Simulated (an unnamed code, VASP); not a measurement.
**Mo in VASP and in the unnamed code**

POSCAR

```
Mo
1.0
    2.9109844791      0.0000000000      0.0000000000
   -1.4554922396      2.5209865089      0.0000000000
    0.0000000000      0.0000000000      4.7246819739
Mo
2
Direct
    0.3333333333      0.6666666667      0.2500000000
    0.6666666667      0.3333333333      0.7500000000
```

INCAR.step1

```
SYSTEM = Mo
PREC = Accurate
ENCUT = 550
ISMEAR = 0
SIGMA = 0.1
LREAL = .False.
LASPH = .True.
NELM = 120
NBANDS = 21
GGA = PE
ALGO = Normal
EDIFF = 1E-5
LWAVE = .True.
LCHARG = .False.
GGA_COMPAT = .False.
```

The input INCAR.step2:

```
SYSTEM = Mo
PREC = Accurate
ENCUT = 550
EDIFF = 1E-6
ISMEAR = 0
SIGMA = 0.1
LREAL = .False.
LASPH = .True.
NELM = 120
ALGO = Normal
ISIF = 2
LWAVE = .False.
LCHARG = .False.
METAGGA = R2SCAN
LMIXTAU = .True.
NBANDS = 21
ISTART = 1
GGA_COMPAT = .False.
```

File KPOINTS:

```
Automatic mesh
0
Gamma
  9 9 4
  0 0 0
```

Input for the unnamed code:

```yaml
crystal:
  lattice:
    - [2.9109844791, 0.0, 0.0]
    - [-1.4554922396, 2.5209865089, 0.0]
    - [0.0, 0.0, 4.7246819739]
  atoms:
    - { symbol: Mo, position: [0.3333333333, 0.6666666667, 0.25] }
    - { symbol: Mo, position: [0.6666666667, 0.3333333333, 0.75] }
basis:
  ecutwfc: 500
kpoints:
  mp_grid: { grid: [9, 9, 4] }
hamiltonian:
  xc: r2scan
scf:
  occupations: { method: gaussian, width: 0.1 }
  lower_state_search: "off"
output:
  forces: true
  stress: true
  eigenvalues: true
```

Alike in both runs: task single point; functional r2SCAN; k mesh 9 × 9 × 4; occupations gaussian, width 0.1 eV; no spin polarisation.

```csv
,VASP,unnamed code
version,VASP 6.6.1,unnamed code
potentials or method,"VASP PAW PBE potentials, release 64 (Mo_sv)","scalar-relativistic, plane waves, PAW"
plane-wave cutoff (eV),550,500
valence electrons in the cell,28,28
```

The unnamed code gave:

| Item | Value |
| --- | --- |
| gap on the k mesh at the Fermi level (eV) | none |
| pressure (GPa) | -18.9 |
| traceless stress, the component that is largest in VASP (GPa) | 6.48 |

Problem. Estimate VASP's values.

Solution. gap on the k mesh at the Fermi level (eV): none; pressure (GPa): -18.3; traceless stress, the component that is largest in VASP (GPa): 6.49.

VASP's potentials were made for PBE, not for r2SCAN. A gap of «none» marks a metal or a gap that the smearing closes. With one functional, cell and mesh, what is left measures potentials, basis and numerics.
